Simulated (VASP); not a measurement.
ZrO2: single point with r2SCAN

The system is ZrO2.

```xyz
6
Lattice="-2.0076 2.0076 5.3459 2.0076 -2.0076 5.3459 2.0076 2.0076 -5.3459" Properties=species:S:1:pos:R:3 pbc="T T T"
Zr    0.0000    0.0000    0.0000
Zr    0.0000    2.0076    2.6729
O     0.0000    0.0000    8.5362
O     0.0000    0.0000    2.1555
O     0.0000    2.0076    4.8285
O     0.0000    2.0076    0.5174
```

```
Program             : VASP 6.6.1
Task                : single point
Functional          : r2SCAN
Potentials or basis : VASP PAW PBE potentials, release 64 (Zr_sv, O)
Cutoff              : 520 eV
k mesh              : 6 × 6 × 6
Occupations         : gaussian, width 0.1 eV
Spin                : no spin polarisation
```

```yaml
Pressure: 0.2 GPa
Largest_force: 0.029 eV/Å
Band_gap_on_the_k_mesh: 4.48 eV (least direct gap 4.69 eV)
```

Forces in eV/Å, atoms in the order of the input:
```
Zr   0.000  0.000  0.000
Zr   0.000  0.000  0.000
O    0.000  0.000  0.029
O    0.000  0.000 -0.029
O    0.000  0.000 -0.029
O    0.000  0.000  0.029
```

Stress tensor (GPa, compression positive):
```
0.22 0.00 0.00
0.00 0.22 0.00
0.00 0.00 0.12
```

Levels at points of the mesh, in eV from the valence-band top:
```csv
k point,band 20,band 21,band 22,band 23,band 24,band 25,band 26,band 27,band 28,band 29
"(0.00, 0.00, 0.00)",-0.74,-0.30,-0.30,-0.28,-0.28,4.48,5.56,6.22,6.95,6.95
"(0.50, 0.00, 0.00)",-1.37,-1.36,-0.62,-0.54,-0.27,5.86,5.93,6.40,6.51,7.07
"(0.50, 0.50, 0.00)",-2.10,-1.33,-1.33,-0.05,-0.05,5.86,5.86,6.06,6.06,7.96
"(0.50, 0.50, 0.50)",-1.02,-0.62,-0.62,0.00,0.00,4.98,4.98,6.90,6.90,7.18
```

It took 12 min on 1 thread of Intel(R) Xeon(R) Platinum 8259CL CPU @ 2.50GHz (Skylake/Cascade Lake) (shared host), peak memory 0.38 GiB.

Caveat: the PAW data sets were made with another functional, which shifts forces and pressure a little. A k mesh can miss the band edges.
